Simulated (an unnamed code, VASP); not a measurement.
# Cu2O: VASP beside the unnamed code

```
CELL_PARAMETERS angstrom
4.22235 0.00000 0.00000
0.00000 4.22235 0.00000
0.00000 0.00000 4.34902
ATOMIC_POSITIONS crystal
Cu 0.25000 0.25000 0.25000
Cu 0.25000 0.75000 0.75000
Cu 0.75000 0.75000 0.25000
Cu 0.75000 0.25000 0.75000
O 0.00000 0.00000 0.00000
O 0.50000 0.50000 0.50000
```

Change from the starting cell: strain along c alone, the other axes held, atoms relaxed: +3.0 %.

Alike in both runs: task single point; functional PBEsol; k mesh 8 × 8 × 8; occupations gaussian, width 0.02 eV; no spin polarisation.

```csv
,VASP,unnamed code
version,VASP 6.6.1,unnamed code
potentials or method,"VASP PAW PBE potentials, release 64 (Cu, O), cutoff 520 eV","scalar-relativistic, plane waves, PAW"
valence electrons in the cell,56,88
```

The unnamed code gave:

| Property | Result |
| --- | --- |
| gap on the k mesh at the Fermi level (eV) | 0.46 |
| least direct gap on the mesh (eV) | 0.46 |
| pressure (GPa) | -3.6 |
| traceless stress, the component that is largest in VASP (GPa) | -0.42 |

What did VASP give for the same quantities?

gap on the k mesh at the Fermi level (eV): 0.47; least direct gap on the mesh (eV): 0.47; pressure (GPa): -2.9; traceless stress, the component that is largest in VASP (GPa): -0.39.

VASP's potentials were made for PBE, not for PBEsol. VASP's potentials hold 56 valence electrons a cell and the unnamed code's 88, so a difference there can come from the potentials and not from the codes.

How long it took:

|  | VASP | unnamed code |
| --- | --- | --- |
| wall time | not given | 25 s |
| run on | 1 core | 1 thread |
| processor | AMD EPYC 7R43 (Zen 3) | Arm Neoverse V2 |
| launch command | `mpirun -np 1 vasp_std > vasp.out` | `dft run input.yaml --threads 1 --pin off --max-ram 2560MiB --backend cpu --events-out ev --progress --plain --runs-dir out` |

Each run was timed once on a host shared with other jobs, which can slow it. A run may also have computed things that aren't shown. The unnamed code was a development build.
